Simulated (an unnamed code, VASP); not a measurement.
# Two plane-wave programs on AlCu3

```
Al Cu
1.0
    -2.37570    2.37570    2.37570
     2.37570   -2.37570    2.37570
     2.37570    2.37570   -2.37570
Al Cu
1 3
Direct
  0.00000 0.00000 0.00000
  0.00000 0.50000 0.50000
  0.50000 0.00000 0.50000
  0.50000 0.50000 0.00000
```

Alike in both runs: task single point; functional PBE; k mesh 6 × 6 × 6; occupations gaussian, width 0.1 eV; no spin polarisation.

|  | VASP | unnamed code |
| --- | --- | --- |
| version | VASP 6.6.1 | unnamed code |
| potentials or method | VASP PAW PBE potentials, release 64 (Al, Cu), cutoff 520 eV | scalar-relativistic, plane waves, PAW |
| valence electrons in the cell | 36 | 60 |

VASP gave:

- gap on the k mesh at the Fermi level (eV): none
- pressure (GPa): 11.6

Question: What did the unnamed code give for the same quantities?

Answer: gap on the k mesh at the Fermi level (eV): none; pressure (GPa): 11.3.

A gap of «none» marks a metal or a gap that the smearing closes. The functional is the same, so the differences come from potentials, cutoffs and numerics. VASP's potentials hold 36 valence electrons a cell and the unnamed code's 60, so a difference there can come from the potentials and not from the codes.

Run times:

|  | VASP | unnamed code |
| --- | --- | --- |
| wall time | not given | 1.9 s |
| run on | 1 core | 1 thread |
| processor | Intel Xeon 8259CL | Intel Xeon Platinum 8259CL (Skylake/Cascade Lake) |
| launch command | `mpirun -np 1 vasp_std > vasp.out` | `dft run input.yaml --threads 1 --pin off --max-ram 2560MiB --backend cpu --events-out ev --progress --plain --runs-dir out` |

Each run was timed once on a host shared with other jobs, which can slow it. A time includes anything else that the run computed. The unnamed code was a development build.
